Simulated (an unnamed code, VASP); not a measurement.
**One calculation of C, two programs**

```
C
1.0
     2.09307    0.00000    0.00000
     0.00000    3.14553    0.00000
     0.00000    0.00000    2.01755
C
2
Direct
  0.00000 0.00000 0.66879
  0.50000 0.50000 0.33121
```

Alike in both runs: task relaxation of cell and atoms; functional PBE; k mesh 8 × 6 × 8; occupations gaussian, width 0.1 eV; no spin polarisation.

|  | VASP | unnamed code |
| --- | --- | --- |
| version | VASP 6.6.1 | unnamed code |
| potentials or method | VASP PAW PBE potentials, release 64 (C_h), cutoff 1300 eV | scalar-relativistic, plane waves, PAW |
| valence electrons in the cell | 8 | 8 |

The unnamed code gave:

```
gap on the k mesh at the Fermi level, each at its own relaxed structure (eV)  : none
relaxed volume (Å³/atom)                                                      : 5.61
relaxed length of the cell vector where the two differ most in proportion (Å) : 2.139
```

Task: Estimate VASP's values.

Result: gap on the k mesh at the Fermi level, each at its own relaxed structure (eV): none; relaxed volume (Å³/atom): 5.59; relaxed length of the cell vector where the two differ most in proportion (Å): 1.934.

A gap of «none» marks a metal or a gap that the smearing closes. One of these differences is far larger than is usual between the two programs; its cause wasn't traced.

The k mesh is coarse, so the values compare programs but aren't converged. Noted on VASP's run: the volume moved by over 15 %.

Cost of the runs:

|  | VASP | unnamed code |
| --- | --- | --- |
| wall time | not given | 29 s |
| run on | 1 core | 1 thread |
| processor | Intel Xeon 6975P-C (Granite Rapids) | Intel Xeon at 2.5 GHz (Skylake/Cascade Lake) |
| launch command | `mpirun -np 1 vasp_std > vasp.out` | `dft run input.yaml --threads 1 --pin off --max-ram 2560MiB --backend cpu --events-out ev --progress --plain --runs-dir out` |

Each time is that of a single run on a shared host, so it is rough. The unnamed code's time covers its whole relaxation, of 15 steps. The unnamed code was a development build.
